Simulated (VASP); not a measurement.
# Co13Si7 in VASP: notebook, part 2 of 2

VASP 6.6.1. Earlier steps stand in the parts before.

**3. Single point, PBE**

File INCAR:

```
ALGO = Normal ; EDIFF = 1E-6
ENCUT = 400 ; GGA = PE
GGA_COMPAT = F ; ISIF = 2
ISMEAR = -1 ; ISYM = -1
LASPH = T ; LCHARG = T
LELF = T ; LREAL = Auto
LVHAR = T ; LWAVE = F
NBANDS = 88 ; NELM = 120
PREC = Accurate ; SIGMA = 0.1568
```

File KPOINTS:

```
explicit points
1
Reciprocal
  0.25000000   0.25000000   0.25000000 1
```

File POSCAR:

```
Co13Si7
1.0
    6.4939510000      0.0105820000      0.2710780000
    0.0105820000      6.2018580000     -0.1606020000
    0.2710780000     -0.1606020000      6.3520220000
Co Si
13 7
Direct
    0.6140019608      0.9086814465      0.1347534115
    0.3417331439      0.1192064426      1.0932656493
    0.5315257655      0.6292307999      0.4829060390
    0.4720820417      0.6614481143      0.9080076918
    0.7028343196      0.1445113951      0.8527698578
    0.2136141024      0.4760228548      0.0581537877
   -0.0123589832      0.2046533848      0.0590493848
    0.8630096346      0.5877458126      0.1602497956
    0.1006745308      0.0780751636      0.6973724866
    0.7491496398      0.3097629233      0.5001255599
    0.1632186999      0.2817839001      0.3330588369
    0.8099110929      0.7958335166      0.7426553899
    0.3035955922      0.8987276710      0.3692360284
    0.0914323743      0.8553121119      0.9678385136
    0.8538717208      0.9323235844      0.4129845888
    0.0339210833      0.5959830691      0.4785576645
    0.8935510774      0.4588851145      0.7967639010
    0.3796305400      0.3638005450      0.6537127245
    0.4380334389      0.9552289102      0.6643773345
    0.5344985509      0.4296739327      0.1535085513
```

Potentials or basis: VASP PAW PBE potentials, release 64 (Co, Si).

Command:

```sh
> cat potpaw_PBE.64/Co/POTCAR potpaw_PBE.64/Si/POTCAR > POTCAR
> mpirun -np 1 vasp_std > vasp.out
```

Wall time 3.1 min (1 thread of AMD EPYC 7R43 (Zen 3), shared host); peak memory 0.21 GiB.

It converged, with:

- Free energy: -127.5637 eV
- Pressure: -7.2 GPa
- Largest force: 4.984 eV/Å
- Band gap on the k mesh: zero (an odd number of electrons rules out a gap without spin polarisation)

Forces on the atoms (eV/Å):
```
Co   1.697 -0.411  0.744
Co   1.679 -0.961 -3.648
Co   0.593  0.338 -0.437
Co   0.145  0.877 -1.443
Co  -1.469  0.441 -0.459
Co  -0.818  1.644 -1.861
Co  -1.981 -0.694  0.063
Co  -0.653  0.949  0.559
Co  -0.055  1.034 -1.212
Co   0.735 -0.366 -0.404
Co  -0.986 -0.093  4.884
Co   0.251 -0.125  0.235
Co  -1.718 -0.477 -0.605
Si   0.270 -1.047  0.584
Si   0.004  0.793 -0.467
Si   0.518  0.996 -1.096
Si  -0.087 -1.593  1.383
Si  -0.419 -0.640  0.586
Si   1.195  0.120  1.473
Si   1.099 -0.787  1.123
```

Stress tensor (GPa, compression positive):
```
-10.68  -1.75  -1.11
 -1.75  -5.21  -2.17
 -1.11  -2.17  -5.68
```

Levels at points of the mesh, in eV from the Fermi level:
| k point | band 71 | band 72 | band 73 | band 74 | band 75 | band 76 |
| --- | --- | --- | --- | --- | --- | --- |
| (0.25, 0.25, 0.25) | -0.17 | -0.13 | -0.07 | 0.01 | 0.09 | 0.17 |

Caveat: the atoms stand as in a frame of molecular dynamics; the run has no spin polarisation. Spin polarisation is off, so any magnetic state and its effect on volume and gap are missing.

**4. Single point, PBE**

File INCAR:

```
ALGO     = Normal         # electronic algorithm
EDIFF    = 1E-6           # SCF threshold, eV
ENCUT    = 400            # plane-wave cutoff, eV
GGA      = PE             # functional
GGA_COMPAT= F            
ISIF     = 2              # what is computed and relaxed
ISMEAR   = -1             # smearing method
ISYM     = -1           
LASPH    = T              # aspherical terms in the spheres
LCHARG   = T              # write CHGCAR
LELF     = T              # ELF
LREAL    = Auto         
LVHAR    = T            
LWAVE    = F              # write WAVECAR
NBANDS   = 88             # bands
NELM     = 120            # most SCF steps
PREC     = Accurate       # precision mode
SIGMA    = 0.1568         # smearing width, eV
```

KPOINTS is that of step 3.

File POSCAR:

```
Co13Si7
1.0
    6.4939510000      0.0105820000      0.2710780000
    0.0105820000      6.2018580000     -0.1606020000
    0.2710780000     -0.1606020000      6.3520220000
Co Si
13 7
Direct
    0.6028351129      0.9567688029      0.2427706715
    0.2704534382      0.1312266031      1.0985398473
    0.5651658938      0.6046606084      0.4765744928
    0.5064166819      0.6699181959      0.9592434946
    0.5942051479      0.2087035366      0.9100420720
    0.1882577832      0.4526574078      0.0136866877
   -0.0960320273      0.1100270382      0.1020775325
    0.8662695644      0.6296972983      0.1665551575
    0.0968581753      0.1298545193      0.7450794054
    0.8453642735      0.3268701211      0.5631917425
    0.2220734563      0.3346511594      0.4240977782
    0.8016708810      0.8573391759      0.7520647830
    0.2625524890      0.9530622175      0.4041224188
    0.1443434509      0.8262304894      1.0140385117
    0.9655234676      0.9638391906      0.4145027097
   -0.0247668403      0.5973005554      0.4942600025
    0.8645489791      0.4407609441      0.8858821460
    0.3962791257      0.4069518212      0.6982654852
    0.4401774208      0.9328814442      0.6828943934
    0.5806851821      0.2957904283      0.2927674930
```

Command:

```sh
> cat potpaw_PBE.64/Co/POTCAR potpaw_PBE.64/Si/POTCAR > POTCAR
> mpirun -np 1 vasp_std > vasp.out
```

Wall time 2.7 min (1 thread of AMD EPYC 7R43 (Zen 3), shared host); peak memory 0.2 GiB.

The run converged. Its results:

| Item | Value |
| --- | --- |
| Free energy | -127.4856 eV |
| Pressure | -3.9 GPa |
| Largest force | 5.682 eV/Å |
| Band gap on the k mesh | zero (an odd number of electrons rules out a gap without spin polarisation) |

Forces in eV/Å, atoms in the order of the input:
```
Co   0.192 -2.101 -0.403
Co   2.101 -0.077  0.012
Co   0.599  1.710 -0.159
Co  -0.203  0.413 -0.190
Co  -0.191 -0.460 -0.164
Co   0.058  0.349 -0.043
Co  -0.162  0.723 -0.471
Co  -0.726  1.897  1.037
Co   0.676 -0.189  0.383
Co  -2.958 -4.606 -0.514
Co  -0.553  0.311 -0.718
Co   0.083  0.006  0.129
Co   4.298 -1.483  0.201
Si  -0.267 -1.052 -0.483
Si  -5.535  1.240  0.343
Si   1.927  3.492 -0.229
Si   0.025 -0.642 -0.740
Si  -0.298 -0.604  1.468
Si   1.117 -0.019  1.344
Si  -0.184  1.094 -0.804
```

Stress tensor (GPa, compression positive):
```
-2.81  3.01 -1.93
 3.01 -2.30 -0.38
-1.93 -0.38 -6.58
```

Levels at points of the mesh, in eV from the Fermi level:
```
           k point  band 71  band 72  band 73  band 74  band 75  band 76
(0.25, 0.25, 0.25)    -0.17    -0.11    -0.06     0.01     0.07     0.16
```

Caveat: the atoms stand as in a frame of molecular dynamics; the run has no spin polarisation. Spin polarisation is off, so any magnetic state and its effect on volume and gap are missing.

**5. Single point, PBE**

File INCAR:

```
SYSTEM = Co13Si7
PREC = Accurate ; ENCUT = 400
EDIFF = 1E-6 ; ISMEAR = -1
SIGMA = 0.087 ; LREAL = Auto
LASPH = .True. ; NELM = 120
ALGO = Normal ; ISIF = 2
LWAVE = .False. ; LCHARG = .True.
GGA = PE ; LELF = .True.
LVHAR = .True. ; NBANDS = 88
ISYM = -1 ; GGA_COMPAT = .False.
```

KPOINTS is that of step 4.

File POSCAR:

```
Co13Si7
1.0
    6.4939510000      0.0105820000      0.2710780000
    0.0105820000      6.2018580000     -0.1606020000
    0.2710780000     -0.1606020000      6.3520220000
Co Si
13 7
Direct
    0.5934418235      0.9208580362      0.2314328602
    0.2996762512      0.0990538342      0.1207767550
    0.5301385145      0.6028195362      0.5195457659
    0.4957801192      0.5855979321      0.9669777775
    0.6776371452      0.1792543421      0.8588107982
    0.1164329749      0.4519565032      0.0792589667
    0.9102567562      0.1519552569      0.1244521409
    0.8893605040      0.7428143699      0.1728026771
    0.1087573352      0.1475431218      0.7862751419
    0.8018739787      0.3873928837      0.5465005753
    0.1826838653      0.2764913783      0.4356572587
    0.9086579741      0.8552263560      0.7500705881
    0.3039407944      0.9177084336      0.4630371474
    0.1613028677      0.7812084806     -0.0552485515
    0.9562171529      1.0033215512      0.4369278026
    1.1049250619      0.6150779081      0.5052126498
    0.8864079284      0.4934487782      0.8700029963
    0.4094400638      0.3367797942      0.7228749074
    0.4658828654      0.9111822169      0.7738303002
    0.5929125811      0.2891884893      0.2685778943
```

Command:

```sh
> cat potpaw_PBE.64/Co/POTCAR potpaw_PBE.64/Si/POTCAR > POTCAR
> mpirun -np 1 vasp_std > vasp.out
```

Run time: 2.3 min. Hardware: 1 thread of AMD EPYC 7R43 (Zen 3), shared host; peak memory 0.21 GiB.

Results (log left out):

```
Free energy            : -127.8048 eV
Pressure               : -7.5 GPa
Largest force          : 2.587 eV/Å
Band gap on the k mesh : zero (an odd number of electrons rules out a gap without spin polarisation)
```

Forces in eV/Å, atoms in the order of the input:
```
Co  -0.290  0.006 -0.332
Co   0.335  0.015 -1.373
Co  -0.740  0.634 -0.819
Co   0.321  0.467 -0.003
Co  -0.185  0.327  0.937
Co   2.227 -0.887  0.730
Co   0.038 -0.598  0.829
Co  -0.243 -0.627  0.861
Co   0.128  0.886  0.303
Co   1.038 -0.749 -0.279
Co   0.763  1.098 -0.231
Co  -1.712 -1.938  0.074
Co  -0.001 -0.356  0.561
Si   0.655  0.491  1.168
Si  -0.776  0.397 -0.171
Si  -0.140  0.786 -1.036
Si  -1.321 -0.245 -0.117
Si  -0.545 -0.442 -0.243
Si   1.435  0.077 -0.422
Si  -0.985  0.659 -0.435
```

Stress tensor (GPa, compression positive):
```
 -7.07   1.10   1.65
  1.10  -4.63  -0.81
  1.65  -0.81 -10.65
```

Levels at points of the mesh, in eV from the Fermi level:
| k point | band 70 | band 71 | band 72 | band 73 | band 74 | band 75 |
| --- | --- | --- | --- | --- | --- | --- |
| (0.25, 0.25, 0.25) | -0.22 | -0.15 | -0.06 | 0.00 | 0.03 | 0.14 |

Caveat: the atoms stand as in a frame of molecular dynamics; the run has no spin polarisation. Spin polarisation is off, so any magnetic state and its effect on volume and gap are missing.

**6. Overview**

| cell | smearing | gap on the mesh (eV) | pressure (GPa) | largest force (eV/Å) |
| --- | --- | --- | --- | --- |
| as given, atomic positions A | fermi-dirac 0.1568 eV | none | -3.5 | 3.42 |
| as given, atomic positions B | fermi-dirac 0.1568 eV | none | -7.2 | 4.98 |
| as given, atomic positions C | fermi-dirac 0.1568 eV | none | -3.9 | 5.68 |
| as given, atomic positions D | fermi-dirac 0.087 eV | none | -7.5 | 2.59 |

Alike in all rows: task single point; level PBE; potentials or basis VASP PAW PBE potentials, release 64 (Co, Si); no spin polarisation; k mesh 1 × 1 × 1, shifted; cutoff (eV) 400.

Caveats: the atoms stand as in a frame of molecular dynamics; the run has no spin polarisation.

Total energies depend on the potentials used, so only differences within one code and one set of settings carry meaning.
